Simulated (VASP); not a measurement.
Write the native input for VASP 6.6.1 that does the following.

| Property | Result |
| --- | --- |
| Task | single point |
| Functional | r2SCAN |
| Potentials or basis | VASP PAW PBE potentials, release 64 (Mg, O, Sr_sv) |
| Cutoff | 520 eV |
| k mesh | 10 × 10 × 10 |
| Occupations | fermi-dirac, width 0.02 eV |
| Spin | no spin polarisation |
| Dipole correction | no |
| Further INCAR settings | ALGO = Normal; EDIFF = 1e-07; NBANDS = 29 |

The system is Sr2MgO3.

```
Mg O Sr
1.0
    -1.76370    1.76370    7.23105
     1.76370   -1.76370    7.23105
     1.76370    1.76370   -7.23105
Mg O Sr
1 3 2
Direct
  0.00000 0.00000 0.00000
  0.85314 0.85314 0.00000
  0.14686 0.14686 0.00000
  0.50000 0.50000 0.00000
  0.34044 0.34044 0.00000
  0.65956 0.65956 0.00000
```

One way to write it, as run:

POSCAR

```
Sr2MgO3
1.0
   -1.7636976188      1.7636976188      7.2310459349
    1.7636976188     -1.7636976188      7.2310459349
    1.7636976188      1.7636976188     -7.2310459349
Mg O Sr
1 3 2
Direct
    0.0000000000      0.0000000000      0.0000000000
    0.8531400344      0.8531400344      0.0000000000
    0.1468599656      0.1468599656      0.0000000000
    0.5000000000      0.5000000000      0.0000000000
    0.3404377580      0.3404377580      0.0000000000
    0.6595622420      0.6595622420      0.0000000000
```

INCAR.step1

```
PREC     = Accurate       # precision mode
ENCUT    = 520            # plane-wave cutoff, eV
ISMEAR   = -1             # smearing method
SIGMA    = 0.02           # smearing width, eV
LREAL    = False          # projectors in reciprocal space
LASPH    = True           # aspherical terms in the spheres
NELM     = 60             # most SCF steps
NBANDS   = 29             # bands
GGA      = PE             # functional
ALGO     = Normal         # electronic algorithm
EDIFF    = 1E-4           # SCF threshold, eV
LWAVE    = True           # write WAVECAR
LCHARG   = False          # write CHGCAR
```

INCAR.step2

```
PREC     = Accurate       # precision mode
ENCUT    = 520            # plane-wave cutoff, eV
EDIFF    = 1E-7           # SCF threshold, eV
ISMEAR   = -1             # smearing method
SIGMA    = 0.02           # smearing width, eV
LREAL    = False          # projectors in reciprocal space
LASPH    = True           # aspherical terms in the spheres
NELM     = 60             # most SCF steps
ALGO     = Normal         # electronic algorithm
ISIF     = 2              # what is computed and relaxed
LWAVE    = False          # write WAVECAR
LCHARG   = False          # write CHGCAR
METAGGA  = R2SCAN         # meta-GGA
LMIXTAU  = True         
NBANDS   = 29             # bands
ISTART   = 1
```

KPOINTS

```
regular mesh
0
Gamma
  10 10 10
```

Potentials or basis: VASP PAW PBE potentials, release 64 (Mg, O, Sr_sv).

The run is started by

```console
$ cat potpaw_PBE.64/Mg/POTCAR potpaw_PBE.64/O/POTCAR potpaw_PBE.64/Sr_sv/POTCAR > POTCAR
$ cp INCAR.step1 INCAR
$ mpirun -np 1 vasp_std > vasp.out
$ cp INCAR.step2 INCAR
$ mpirun -np 1 vasp_std > vasp.out
```

It gave:

- Pressure: 0.5 GPa
- Largest force: 0.068 eV/Å
- Band gap on the k mesh: 3.82 eV

Caveat: the PAW data sets were made with another functional, which shifts forces and pressure a little.

Wall time 33 min on 1 thread of Intel(R) Xeon(R) 6975P-C (Granite Rapids), with other jobs on the host, peak memory 0.72 GiB.
